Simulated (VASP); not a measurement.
# Se (Im-3m) in VASP: single point with PBE

Aim: the single point of Se with PBE.

Program: VASP 6.6.1. These are calculated values, not measurements. Logs are shortened: lines on timing, memory, paths and dates and some standing lists are left out, and cuts for length are marked.

## Step 1: The cell of the first run

It takes space group Im-3m (No. 229, cubic). The conventional cell has a = 3.442 Å, b = 3.442 Å, c = 3.442 Å, α = 90.00°, β = 90.00°, γ = 90.00°. Se (site symmetry m-3m) has 14 Se at 2.98 to 3.44 Å within 3.9 Å.

This isn't the form of Se at room conditions, which is trigonal, of chains.

## Step 2: Single point, PBE

INCAR

```
SYSTEM = Se
PREC = Accurate
ENCUT = 500
EDIFF = 1E-6
ISMEAR = -1
SIGMA = 0.1
LREAL = .FALSE.
LASPH = .TRUE.
NELM = 120
ALGO = Normal
ISIF = 2
LWAVE = .FALSE.
LCHARG = .FALSE.
GGA = PE
NBANDS = 9
GGA_COMPAT = .FALSE.
```

KPOINTS

```
regular mesh
0
G
  17 17 17
  0 0 0
```

POSCAR

```
Se
1.0
   -1.7210839718      1.7210839718      1.7210839718
    1.7210839718     -1.7210839718      1.7210839718
    1.7210839718      1.7210839718     -1.7210839718
Se
1
Direct
    0.0000000000      0.0000000000      0.0000000000
```

Potentials or basis: VASP PAW PBE potentials, release 64 (Se).

Launch:

```bash
cat potpaw_PBE.64/Se/POTCAR > POTCAR
mpirun -np 1 vasp_std > vasp.out
```

OUTCAR:

```text
SYSTEM = Se
   PREC = Accurate
   ENCUT = 500
   EDIFF = 1E-6
   ISMEAR = -1
   LREAL = .FALSE.
   LASPH = .TRUE.
   NELM = 120
   ISIF = 2
   GGA = PE

 ion  position               nearest neighbor table
   1  0.000  0.000  0.000-

  LATTYP: Found a body centered cubic cell.
 ALAT       =     3.4421679436

  Lattice vectors:

 A1 = (  -1.7210839718,   1.7210839718,   1.7210839718)
 A2 = (   1.7210839718,  -1.7210839718,   1.7210839718)
 A3 = (   1.7210839718,   1.7210839718,  -1.7210839718)

Analysis of symmetry for initial positions (statically):
=====================================================================
 Subroutine PRICEL returns:
 Original cell was already a primitive cell.

 Routine SETGRP: Setting up the symmetry group for a
 body centered cubic supercell.

 Subroutine GETGRP returns: Found 48 space group operations
 (whereof 48 operations were pure point group operations)
 out of a pool of 48 trial point group operations.

The static configuration has the point symmetry O_h .

Analysis of symmetry for dynamics (positions and initial velocities):
=====================================================================
 Subroutine PRICEL returns:
 Original cell was already a primitive cell.

 Routine SETGRP: Setting up the symmetry group for a
 body centered cubic supercell.

 Subroutine GETGRP returns: Found 48 space group operations
 (whereof 48 operations were pure point group operations)
 out of a pool of 48 trial point group operations.

The dynamic configuration has the point symmetry O_h .

 Subroutine INISYM returns: Found 48 space group operations
 (whereof 48 operations are pure point group operations),
 and found     1 'primitive' translations

----------------------------------------------------------------------------------------

                                     Primitive cell

  volume of cell :      20.3923

  direct lattice vectors                    reciprocal lattice vectors
    -1.721083972  1.721083972  1.721083972     0.000000000  0.290514587  0.290514587
     1.721083972 -1.721083972  1.721083972     0.290514587  0.000000000  0.290514587
     1.721083972  1.721083972 -1.721083972     0.290514587  0.290514587  0.000000000

  length of vectors
     2.981004883  2.981004883  2.981004883     0.410849670  0.410849670  0.410849670

  position of ions in fractional coordinates (direct lattice)
     0.000000000  0.000000000  0.000000000

  ion indices of the primitive-cell ions
   primitive index   ion index
                 1           1

----------------------------------------------------------------------------------------

 KPOINTS: regular mesh

Automatic generation of k-mesh.
 Grid dimensions read from file:
 generate k-points for:   17   17   17

 Generating k-lattice:

  Cartesian coordinates                     Fractional coordinates (reciprocal lattice)
     0.000000000  0.017089093  0.017089093     0.058823529  0.000000000  0.000000000
     0.017089093  0.000000000  0.017089093     0.000000000  0.058823529  0.000000000
     0.017089093  0.017089093  0.000000000     0.000000000  0.000000000  0.058823529

  Length of vectors
     0.024167628  0.024167628  0.024167628

  Shift w.r.t. Gamma in fractional coordinates (k-lattice)
     0.000000000  0.000000000  0.000000000

 Subroutine IBZKPT returns following result:
 ===========================================

 Found    165 irreducible k-points:

 Following reciprocal coordinates:
            Coordinates               Weight
  0.000000  0.000000  0.000000      1.000000
  0.058824  0.000000  0.000000     12.000000
  0.117647  0.000000  0.000000     12.000000
  0.176471  0.000000  0.000000     12.000000
  0.235294  0.000000  0.000000     12.000000
  0.294118  0.000000  0.000000     12.000000
[... 16 lines left out ...]
  0.411765  0.117647  0.000000     48.000000
  0.176471  0.176471  0.000000     24.000000
 [... further k-points ...]
   k-points           NKPTS =    165   k-points in BZ     NKDIM =    165   number of bands    NBANDS=      9
   number of dos      NEDOS =    301   number of ions     NIONS =      1
   total plane-waves  NPLWV =  13824
   dimension x,y,z NGX =    24 NGY =   24 NGZ =   24
   dimension x,y,z NGXF=    48 NGYF=   48 NGZF=   48
   ions per type =               1
   NGX,Y,Z   is equivalent  to a cutoff of  13.38, 13.38, 13.38 a.u.
   NGXF,Y,Z  is equivalent  to a cutoff of  26.77, 26.77, 26.77 a.u.
 SYSTEM =  Se
   PREC   = accura    normal or accurate (medium, high low for compatibility)
   ISTART =      0    job   : 0-new  1-cont  2-samecut
   ICHARG =      2    charge: 1-file 2-atom 10-const
   ISPIN  =      1    spin polarized calculation?
   LNONCOLLINEAR =      F non collinear calculations
   LSORBIT =      F    spin-orbit coupling
   LASPH  =      T    aspherical Exc in radial PAW
   ENCUT  =  500.0 eV  36.75 Ry    6.06 a.u.   5.44  5.44  5.44*2*pi/ulx,y,z
   NELM   =    120;   NELMIN=  2; NELMDL= -5     # of ELM steps
   EDIFF  = 0.1E-05   stopping-criterion for ELM
   LREAL  =      F    real-space projection
   EDIFFG = 0.1E-04   stopping-criterion for IOM
   NSW    =      0    number of steps for IOM
   IBRION =     -1    ionic relax: 0-MD 1-quasi-New 2-CG
   NFREE  =      0    steps in history (QN), initial steepest desc. (CG)
   ISIF   =      2    stress and relaxation
   ISYM   =      2    0-nonsym 1-usesym 2-fastsym
   POTIM  = 0.5000    time-step for ionic-motion
   TEBEG  =    0.0;   TEEND  =   0.0 temperature during run
   PSTRESS=    0.0 pullay stress
   NELECT =       6.0000    total number of electrons
   NUPDOWN=      -1.0000    fix difference up-down
   EMIN   =  10.00;   EMAX   =-10.00  energy-range for DOS
   EFERMI =   0.00;   METHOD = LEGACY
   ISMEAR =    -1;   SIGMA  =   0.10  broadening in eV -4-tet -1-fermi 0-gaus
   EFERMI_NEDOS =   21; number of points for ismear=-14 and -15
   IALGO  =     38    algorithm
   IMIX   =      4    mixing-type and parameters
     AMIX     =   0.40;   BMIX     =  1.00
     AMIX_MAG =   1.60;   BMIX_MAG =  1.00
  volume/ion in A,a.u.               =      20.39       137.61
  Fermi-wavevector in a.u.,A,eV,Ry     =   1.088855  2.057637 16.131124  1.185604
  Thomas-Fermi vector in A             =   2.225045
   LORBIT       =      0    0 simple, 1 ext, 2 COOP (PROOUT), +10 PAW based schemes
   GGA     = PE    functional components
   LHFCALC =     F    Hartree Fock is set to
   AEXX    =    0.0000 exact exchange contribution
   IVDW    =     0    specifies the selected vdW correction
   LEPSILON=     F    determine dielectric tensor
   LRPA    =     F    only Hartree local field effects (RPA)
 non-spin polarized calculation
  energy-cutoff  :      500.00
  volume of cell :       20.39
 maximum number of plane-waves:       537
 NGX is ok and might be reduce to    24

 number of electron       5.9999999 magnetization

 Free energy of the ion-electron system (eV)
  ---------------------------------------------------
  ext. energy  EPLUGINS =         0.00000000
  ---------------------------------------------------
  free energy    TOTEN  =        -2.92717748 eV

  energy without entropy =       -2.90035181  energy(sigma->0) =       -2.91376464

 E-fermi :   5.5116     XC(G=0): -10.5793

 val. band max:        5.5095303459   @ k =   0.4706   0.0000   0.0000
 cond. band min:       5.5141209715   @ k =   0.3529   0.2353   0.0588
 fundamental gap:      0.0045906256
 Fermi energy:         5.5115824350

 k-point     1 :       0.0000    0.0000    0.0000
  band No.  band energies     occupation
      1     -10.6212      2.00000
      2       8.4136      0.00000
      3       8.4136      0.00000
      4       8.4136      0.00000
      5      16.5597      0.00000
      6      17.8568      0.00000
      7      17.8568      0.00000
      8      17.8568      0.00000
      9      20.8713      0.00000

 k-point     2 :       0.0588    0.0000    0.0000
  band No.  band energies     occupation
      1     -10.5488      2.00000
      2       7.9479      0.00000
      3       8.2614      0.00000
      4       8.3870      0.00000
      5      16.8355      0.00000
      6      17.5399      0.00000
      7      17.7837      0.00000
      8      18.1671      0.00000
      9      20.1078      0.00000

 k-point     3 :       0.1176    0.0000    0.0000
  band No.  band energies     occupation
      1     -10.3335      2.00000
      2       6.7863      0.00001
      3       7.8633      0.00000
      4       8.3099      0.00000
      5      16.4696      0.00000
      6      16.8388      0.00000
      7      18.3653      0.00000
      8      19.0388      0.00000
      9      19.8209      0.00000

 k-point     4 :       0.1765    0.0000    0.0000
  band No.  band energies     occupation
      1      -9.9809      2.00000
      2       5.2956      1.79308
      3       7.3406      0.00000
      4       8.1908      0.00000
      5      15.4402      0.00000
      6      16.0636      0.00000
      7      19.2347      0.00000
      8      20.0018      0.00000
      9      20.3496      0.00000
[... 205 lines left out ...]
 k-point    22 :       0.3529    0.1176   -0.0000
  band No.  band energies     occupation
      1      -7.5317      2.00000
      2      -0.1878      2.00000
      3       4.6464      1.99965
      4       7.0236      0.00000
      5      13.4755      0.00000
      6      15.2323      0.00000
      7      20.1259      0.00000
      8      23.1095      0.00000
      9      24.7307      0.00000

 k-point    23 :       0.4118    0.1176    0.0000
  band No.  band energies     occupation
      1      -7.1518      2.00000
      2      -0.8082      2.00000
      3       4.4715      1.99994
      4       6.9516      0.00000
      5      13.2988      0.00000
      6      15.1567      0.00000
      7      20.9679      0.00000
      8      22.2159      0.00000
      9      25.6224      0.00000

 k-point    24 :       0.1765    0.1765    0.0000
  band No.  band energies     occupation
      1      -8.7934      2.00000
      2       2.4641      2.00000
      3       5.2510      1.86242
      4       7.2611      0.00000
      5      14.7211      0.00000
      6      15.8848      0.00000
      7      19.7011      0.00000
      8      19.7264      0.00000
      9      23.4930      0.00000

 [... further k-points ...]

------------------------ aborting loop because EDIFF is reached ----------------------------------------

  FORCE on cell =-STRESS in cart. coord.  units (eV):
  Direction    XX          YY          ZZ          XY          YZ          ZX
  --------------------------------------------------------------------------------------
  -------------------------------------------------------------------------------------
  Total       -0.0071029     -0.0071029     -0.0071029     -0.0000000      0.0000000      0.0000000
  in kB       -0.5580610     -0.5580610     -0.5580610     -0.0000000      0.0000000      0.0000000
  external PRESSURE =      -0.5580610 kB  Pullay stress =       0.0000000 kB

 VOLUME and BASIS-vectors are now :
 -----------------------------------------------------------------------------
  energy-cutoff  :      500.00
  volume of cell :       20.39
      direct lattice vectors                 reciprocal lattice vectors
    -1.721083972  1.721083972  1.721083972     0.000000000  0.290514587  0.290514587
     1.721083972 -1.721083972  1.721083972     0.290514587  0.000000000  0.290514587
     1.721083972  1.721083972 -1.721083972     0.290514587  0.290514587  0.000000000

 POSITION                                       TOTAL-FORCE (eV/Angst)
 -----------------------------------------------------------------------------------
      0.00000      0.00000      0.00000        -0.000000     -0.000000     -0.000000
 -----------------------------------------------------------------------------------
    total drift:                                0.000000     -0.000000      0.000000

  FREE ENERGIE OF THE ION-ELECTRON SYSTEM (eV)
  ---------------------------------------------------
  free  energy   TOTEN  =        -2.9271774755 eV

  energy  without entropy=       -2.9003518091  energy(sigma->0) =       -2.91376464
```

It took 11 s on 1 thread of Intel Xeon 8481C, shared host; peak memory 0.16 GiB.

Results:

```
Free energy            : -2.9272 eV
Pressure               : -0.1 GPa
Band gap on the k mesh : zero (bands 3 and 4 overlap by 6.30 eV)
```
